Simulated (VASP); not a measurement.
# AlP (F-43m) in VASP: further runs

Runs on AlP. Level: PBE. Tasks: single point.

All numbers are computed with VASP 6.6.1; they aren't measurements. Logs are shortened: lines on timing, memory, paths and dates and some standing lists are left out, and cuts for length are marked.

## 1. The cell of the first run

It takes space group F-43m (No. 216, cubic). Conventional cell: a = 5.359 Å, b = 5.359 Å, c = 5.359 Å, α = 90.00°, β = 90.00°, γ = 90.00°. Al (site symmetry -43m) has 4 P at 2.32 Å within 3.1 Å. P (site symmetry -43m) has 4 Al at 2.32 Å within 3.1 Å.

## 2. Single point, PBE (19.23 Å³/atom)

File INCAR:

```
PREC = Accurate
ENCUT = 500
EDIFF = 1E-6
ISMEAR = -1
SIGMA = 0.03
LREAL = False
LASPH = True
NELM = 120
ALGO = Normal
ISIF = 2
LWAVE = False
LCHARG = True
GGA = PE
LELF = True
LVHAR = True
NBANDS = 11
GGA_COMPAT = False
```

File KPOINTS:

```
regular mesh
0
Gamma
  12 12 12
```

File POSCAR:

```
AlP
1.0
    0.0000000000      2.6792961588      2.6792961588
    2.6792961588      0.0000000000      2.6792961588
    2.6792961588      2.6792961588      0.0000000000
Al P
1 1
Direct
    0.0000000000      0.0000000000      0.0000000000
    0.7500000000      0.7500000000      0.7500000000
```

Potentials or basis: VASP PAW PBE potentials, release 64 (Al, P).

Launch:

```console
> cat potpaw_PBE.64/Al/POTCAR potpaw_PBE.64/P/POTCAR > POTCAR
> mpirun -np 1 vasp_std > vasp.out
```

OUTCAR:

```text
PREC = Accurate
   ENCUT = 500
   EDIFF = 1E-6
   ISMEAR = -1
   LREAL = False
   LASPH = True
   NELM = 120
   ISIF = 2
   GGA = PE

 ion  position               nearest neighbor table
   1  0.000  0.000  0.000-   2 2.32   2 2.32   2 2.32   2 2.32
   2  0.750  0.750  0.750-   1 2.32   1 2.32   1 2.32   1 2.32

  LATTYP: Found a face centered cubic cell.
 ALAT       =     5.3585923176

  Lattice vectors:

 A1 = (   0.0000000000,   2.6792961588,   2.6792961588)
 A2 = (   2.6792961588,   0.0000000000,   2.6792961588)
 A3 = (   2.6792961588,   2.6792961588,   0.0000000000)

Analysis of symmetry for initial positions (statically):
=====================================================================
 Subroutine PRICEL returns:
 Original cell was already a primitive cell.

 Routine SETGRP: Setting up the symmetry group for a
 face centered cubic supercell.

 Subroutine GETGRP returns: Found 24 space group operations
 (whereof 24 operations were pure point group operations)
 out of a pool of 48 trial point group operations.

The static configuration has the point symmetry T_d .

Analysis of symmetry for dynamics (positions and initial velocities):
=====================================================================
 Subroutine PRICEL returns:
 Original cell was already a primitive cell.

 Routine SETGRP: Setting up the symmetry group for a
 face centered cubic supercell.

 Subroutine GETGRP returns: Found 24 space group operations
 (whereof 24 operations were pure point group operations)
 out of a pool of 48 trial point group operations.

The dynamic configuration has the point symmetry T_d .

 Subroutine INISYM returns: Found 24 space group operations
 (whereof 24 operations are pure point group operations),
 and found     1 'primitive' translations

----------------------------------------------------------------------------------------

                                     Primitive cell

  volume of cell :      38.4673

  direct lattice vectors                    reciprocal lattice vectors
     0.000000000  2.679296159  2.679296159    -0.186616175  0.186616175  0.186616175
     2.679296159  0.000000000  2.679296159     0.186616175 -0.186616175  0.186616175
     2.679296159  2.679296159  0.000000000     0.186616175  0.186616175 -0.186616175

  length of vectors
     3.789096965  3.789096965  3.789096965     0.323228696  0.323228696  0.323228696

  position of ions in fractional coordinates (direct lattice)
     0.000000000  0.000000000  0.000000000
     0.750000000  0.750000000  0.750000000

  ion indices of the primitive-cell ions
   primitive index   ion index
                 1           1
                 2           2

----------------------------------------------------------------------------------------

 KPOINTS: regular mesh

Automatic generation of k-mesh.
 Grid dimensions read from file:
 generate k-points for:   12   12   12

 Generating k-lattice:

  Cartesian coordinates                     Fractional coordinates (reciprocal lattice)
    -0.015551348  0.015551348  0.015551348     0.083333333  0.000000000  0.000000000
     0.015551348 -0.015551348  0.015551348     0.000000000  0.083333333  0.000000000
     0.015551348  0.015551348 -0.015551348     0.000000000  0.000000000  0.083333333

  Length of vectors
     0.026935725  0.026935725  0.026935725

  Shift w.r.t. Gamma in fractional coordinates (k-lattice)
     0.000000000  0.000000000  0.000000000

 Subroutine IBZKPT returns following result:
 ===========================================

 Found     72 irreducible k-points:

 Following reciprocal coordinates:
            Coordinates               Weight
  0.000000  0.000000  0.000000      1.000000
  0.083333  0.000000  0.000000      8.000000
  0.166667  0.000000  0.000000      8.000000
  0.250000  0.000000  0.000000      8.000000
  0.333333  0.000000  0.000000      8.000000
  0.416667  0.000000  0.000000      8.000000
[... 16 lines left out ...]
  0.500000  0.166667  0.000000     24.000000
 -0.416667  0.166667  0.000000     24.000000
 [... further k-points ...]
   k-points           NKPTS =     72   k-points in BZ     NKDIM =     72   number of bands    NBANDS=     11
   number of dos      NEDOS =    301   number of ions     NIONS =      2
   total plane-waves  NPLWV =  21952
   dimension x,y,z NGX =    28 NGY =   28 NGZ =   28
   dimension x,y,z NGXF=    56 NGYF=   56 NGZF=   56
   ions per type =               1   1
   NGX,Y,Z   is equivalent  to a cutoff of  12.28, 12.28, 12.28 a.u.
   NGXF,Y,Z  is equivalent  to a cutoff of  24.57, 24.57, 24.57 a.u.
 SYSTEM =  unknown system
   PREC   = accura    normal or accurate (medium, high low for compatibility)
   ISTART =      0    job   : 0-new  1-cont  2-samecut
   ICHARG =      2    charge: 1-file 2-atom 10-const
   ISPIN  =      1    spin polarized calculation?
   LNONCOLLINEAR =      F non collinear calculations
   LSORBIT =      F    spin-orbit coupling
   LASPH  =      T    aspherical Exc in radial PAW
   ENCUT  =  500.0 eV  36.75 Ry    6.06 a.u.   6.91  6.91  6.91*2*pi/ulx,y,z
   NELM   =    120;   NELMIN=  2; NELMDL= -5     # of ELM steps
   EDIFF  = 0.1E-05   stopping-criterion for ELM
   LREAL  =      F    real-space projection
   EDIFFG = 0.1E-04   stopping-criterion for IOM
   NSW    =      0    number of steps for IOM
   IBRION =     -1    ionic relax: 0-MD 1-quasi-New 2-CG
   NFREE  =      0    steps in history (QN), initial steepest desc. (CG)
   ISIF   =      2    stress and relaxation
   ISYM   =      2    0-nonsym 1-usesym 2-fastsym
   POTIM  = 0.5000    time-step for ionic-motion
   TEBEG  =    0.0;   TEEND  =   0.0 temperature during run
   PSTRESS=    0.0 pullay stress
   NELECT =       8.0000    total number of electrons
   NUPDOWN=      -1.0000    fix difference up-down
   EMIN   =  10.00;   EMAX   =-10.00  energy-range for DOS
   EFERMI =   0.00;   METHOD = LEGACY
   ISMEAR =    -1;   SIGMA  =   0.03  broadening in eV -4-tet -1-fermi 0-gaus
   EFERMI_NEDOS =   21; number of points for ismear=-14 and -15
   IALGO  =     38    algorithm
   IMIX   =      4    mixing-type and parameters
     AMIX     =   0.40;   BMIX     =  1.00
     AMIX_MAG =   1.60;   BMIX_MAG =  1.00
  volume/ion in A,a.u.               =      19.23       129.80
  Fermi-wavevector in a.u.,A,eV,Ry     =   0.969931  1.832904 12.799897  0.940766
  Thomas-Fermi vector in A             =   2.100024
   LORBIT       =      0    0 simple, 1 ext, 2 COOP (PROOUT), +10 PAW based schemes
   GGA     = PE    functional components
   LHFCALC =     F    Hartree Fock is set to
   AEXX    =    0.0000 exact exchange contribution
   IVDW    =     0    specifies the selected vdW correction
   LEPSILON=     F    determine dielectric tensor
   LRPA    =     F    only Hartree local field effects (RPA)
 non-spin polarized calculation
  energy-cutoff  :      500.00
  volume of cell :       38.47
 maximum number of plane-waves:      1002
   NGX = 13   NGY = 13   NGZ = 13

 number of electron       7.9999999 magnetization

 Free energy of the ion-electron system (eV)
  ---------------------------------------------------
  ext. energy  EPLUGINS =         0.00000000
  ---------------------------------------------------
  free energy    TOTEN  =       -10.30204725 eV

  energy without entropy =      -10.30204725  energy(sigma->0) =      -10.30204725

 E-fermi :   5.7056     XC(G=0):  -9.4297

 val. band max:        5.1086612914   @ k =   0.0000   0.0000   0.0000
 cond. band min:       6.5707433123   @ k =   0.5000   0.5000   0.0000
 fundamental gap:      1.4620820209
 Fermi energy:         5.7056354427

 k-point     1 :       0.0000    0.0000    0.0000
  band No.  band energies     occupation
      1      -6.7291      2.00000
      2       5.1087      2.00000
      3       5.1087      2.00000
      4       5.1087      2.00000
      5       8.9023      0.00000
      6       9.7482      0.00000
      7       9.7482      0.00000
      8       9.7482      0.00000
      9      14.0059      0.00000
     10      14.0059      0.00000
     11      15.8044      0.00000

 k-point     2 :       0.0833    0.0000    0.0000
  band No.  band energies     occupation
      1      -6.6469      2.00000
      2       4.4732      2.00000
      3       5.0346      2.00000
      4       5.0346      2.00000
      5       9.1690      0.00000
      6       9.8948      0.00000
      7       9.8948      0.00000
      8       9.9756      0.00000
      9      13.7209      0.00000
     10      13.7209      0.00000
     11      16.1623      0.00000

 k-point     3 :       0.1667    0.0000    0.0000
  band No.  band energies     occupation
      1      -6.4058      2.00000
      2       3.1931      2.00000
      3       4.8538      2.00000
      4       4.8538      2.00000
      5       8.9953      0.00000
      6      10.2026      0.00000
      7      10.2026      0.00000
      8      11.1055      0.00000
      9      13.3411      0.00000
     10      13.3411      0.00000
     11      16.2261      0.00000

 k-point     4 :       0.2500    0.0000    0.0000
  band No.  band energies     occupation
      1      -6.0259      2.00000
      2       1.8302      2.00000
      3       4.6450      2.00000
      4       4.6450      2.00000
      5       8.6618      0.00000
      6      10.3406      0.00000
      7      10.3406      0.00000
      8      12.4203      0.00000
      9      13.4986      0.00000
     10      13.4986      0.00000
     11      15.7198      0.00000
[... 239 lines left out ...]
 k-point    22 :       0.4167    0.1667    0.0000
  band No.  band energies     occupation
      1      -5.1500      2.00000
      2       0.3935      2.00000
      3       3.3328      2.00000
      4       3.7976      2.00000
      5       8.4681      0.00000
      6      10.4512      0.00000
      7      11.4163      0.00000
      8      11.5230      0.00000
      9      15.6278      0.00000
     10      16.5585      0.00000
     11      17.5174      0.00000

 k-point    23 :       0.5000    0.1667    0.0000
  band No.  band energies     occupation
      1      -4.7813      2.00000
      2      -0.2866      2.00000
      3       3.0168      2.00000
      4       3.8457      2.00000
      5       8.4763      0.00000
      6      10.3509      0.00000
      7      11.1196      0.00000
      8      12.7334      0.00000
      9      15.6186      0.00000
     10      16.8415      0.00000
     11      18.2800      0.00000

 k-point    24 :      -0.4167    0.1667    0.0000
  band No.  band energies     occupation
      1      -4.7210      2.00000
      2      -0.3856      2.00000
      3       2.8172      2.00000
      4       4.0030      2.00000
      5       8.6444      0.00000
      6      10.3016      0.00000
      7      10.9122      0.00000
      8      13.6946      0.00000
      9      15.2250      0.00000
     10      15.5268      0.00000
     11      17.6076      0.00000

 [... further k-points ...]

------------------------ aborting loop because EDIFF is reached ----------------------------------------

  FORCE on cell =-STRESS in cart. coord.  units (eV):
  Direction    XX          YY          ZZ          XY          YZ          ZX
  --------------------------------------------------------------------------------------
  -------------------------------------------------------------------------------------
  Total        1.9086296      1.9086296      1.9086296     -0.0000000     -0.0000000      0.0000000
  in kB       79.4950467     79.4950467     79.4950467     -0.0000000     -0.0000000      0.0000000
  external PRESSURE =      79.4950467 kB  Pullay stress =       0.0000000 kB

 VOLUME and BASIS-vectors are now :
 -----------------------------------------------------------------------------
  energy-cutoff  :      500.00
  volume of cell :       38.47
      direct lattice vectors                 reciprocal lattice vectors
     0.000000000  2.679296159  2.679296159    -0.186616175  0.186616175  0.186616175
     2.679296159  0.000000000  2.679296159     0.186616175 -0.186616175  0.186616175
     2.679296159  2.679296159  0.000000000     0.186616175  0.186616175 -0.186616175

 POSITION                                       TOTAL-FORCE (eV/Angst)
 -----------------------------------------------------------------------------------
      0.00000      0.00000      0.00000        -0.000000     -0.000000     -0.000000
      4.01894      4.01894      4.01894         0.000000      0.000000      0.000000
 -----------------------------------------------------------------------------------
    total drift:                               -0.000000     -0.000000     -0.000000

  FREE ENERGIE OF THE ION-ELECTRON SYSTEM (eV)
  ---------------------------------------------------
  free  energy   TOTEN  =       -10.3020472473 eV

  energy  without entropy=      -10.3020472473  energy(sigma->0) =      -10.30204725
```

Run time: 39 s. Hardware: 1 thread of Intel Xeon 8259CL, shared host; peak memory 0.16 GiB.

Results:

```yaml
Free_energy: -10.3020 eV
Pressure: 7.9 GPa
Band_gap_on_the_k_mesh: 1.46 eV (least direct gap 3.68 eV)
```

Caveat: the cell stands under pressure. A k mesh can miss the band edges.

## 3. Single point, PBE (19.74 Å³/atom)

This run uses another cell than the first one, of 19.74 Å³/atom.

File INCAR:

```
SYSTEM = AlP
PREC = Accurate
ENCUT = 500
EDIFF = 1E-6
ISMEAR = -1
SIGMA = 0.03
LREAL = .FALSE.
LASPH = .TRUE.
NELM = 120
ALGO = Normal
ISIF = 2
LWAVE = .FALSE.
LCHARG = .FALSE.
GGA = PE
NBANDS = 11
GGA_COMPAT = .FALSE.
```

File KPOINTS:

```
regular mesh
0
G
  12 12 12
  0 0 0
```

File POSCAR:

```
AlP
1.0
    0.0000000000      2.7025955558      2.7025955558
    2.7025955558      0.0000000000      2.7025955558
    2.7025955558      2.7025955558      0.0000000000
Al P
1 1
Direct
    0.0000000000      0.0000000000      0.0000000000
    0.7500000000      0.7500000000      0.7500000000
```

Potentials or basis: VASP PAW PBE potentials, release 64 (Al, P).

Launch:

```console
> cat potpaw_PBE.64/Al/POTCAR potpaw_PBE.64/P/POTCAR > POTCAR
> mpirun -np 1 vasp_std > vasp.out
```

Wall time 39 s (1 thread of Intel Xeon 8259CL, shared host); peak memory 0.16 GiB.

The run converged. Its results:

```yaml
Free_energy: -10.3433 eV
Pressure: 5.1 GPa
Band_gap_on_the_k_mesh: 1.52 eV (least direct gap 3.57 eV)
```

Levels at points of the mesh, in eV from the valence-band top:
```tsv
k point	band 1	band 2	band 3	band 4	band 5	band 6	band 7	band 8
(0.00, 0.00, 0.00)	-11.68	0.00	0.00	0.00	3.57	4.60	4.60	4.60
(0.50, 0.00, 0.00)	-9.93	-5.66	-0.78	-0.78	2.93	4.83	4.83	8.36
(0.50, 0.50, 0.00)	-9.23	-5.41	-2.17	-2.17	1.52	2.46	11.34	11.34
```

Caveat: the cell stands under pressure.

## 4. Single point, PBE

This run uses another cell than the first one, of 20.25 Å³/atom.

File INCAR:

```
ALGO = Normal ; EDIFF = 1E-6
ENCUT = 500 ; GGA = PE
GGA_COMPAT = F ; ISIF = 2
ISMEAR = -1 ; LASPH = T
LCHARG = F ; LREAL = F
LWAVE = F ; NBANDS = 11
NELM = 120 ; PREC = Accurate
SIGMA = 0.03
```

File KPOINTS:

```
k-points
0
Gamma
  12 12 12
```

File POSCAR:

```
AlP
1.0
    0.0000000000      2.7255000000      2.7255000000
    2.7255000000      0.0000000000      2.7255000000
    2.7255000000      2.7255000000      0.0000000000
Al P
1 1
Direct
    0.0000000000      0.0000000000      0.0000000000
    0.7500000000      0.7500000000      0.7500000000
```

Launch:

```console
> cat potpaw_PBE.64/Al/POTCAR potpaw_PBE.64/P/POTCAR > POTCAR
> mpirun -np 1 vasp_std > vasp.out
```

Run time: 39 s. Hardware: 1 thread of Intel Xeon 8259CL, shared host; peak memory 0.17 GiB.

Results (log left out):

* Free energy: -10.3677 eV
* Pressure: 2.6 GPa
* Band gap on the k mesh: 1.57 eV (least direct gap 3.35 eV)

Levels at points of the mesh, in eV from the valence-band top:
```tsv
k point	band 2	band 3	band 4	band 5	band 6	band 7
(0.00, 0.00, 0.00)	0.00	0.00	0.00	3.35	4.57	4.57
(0.50, 0.00, 0.00)	-5.55	-0.77	-0.77	2.83	4.82	4.82
(0.50, 0.50, 0.00)	-5.32	-2.11	-2.11	1.57	2.47	11.12
```

## 5. The runs side by side

```tsv
cell	gap on the mesh (eV)	pressure (GPa)
a = 3.789 Å, angles 60.0°, 2 atoms	1.46	7.9
a = 3.822 Å, angles 60.0°, 2 atoms	1.52	5.1
a = 3.854 Å, angles 60.0°, 2 atoms	1.57	2.6
```

Alike in all rows: task single point; level PBE; potentials or basis VASP PAW PBE potentials, release 64 (Al, P); no spin polarisation; k mesh 12 × 12 × 12; cutoff (eV) 500; smearing fermi-dirac 0.03 eV.

Caveats: the cell stands under pressure (at least some runs).

Absolute energies hang on the potentials; compare differences alone.
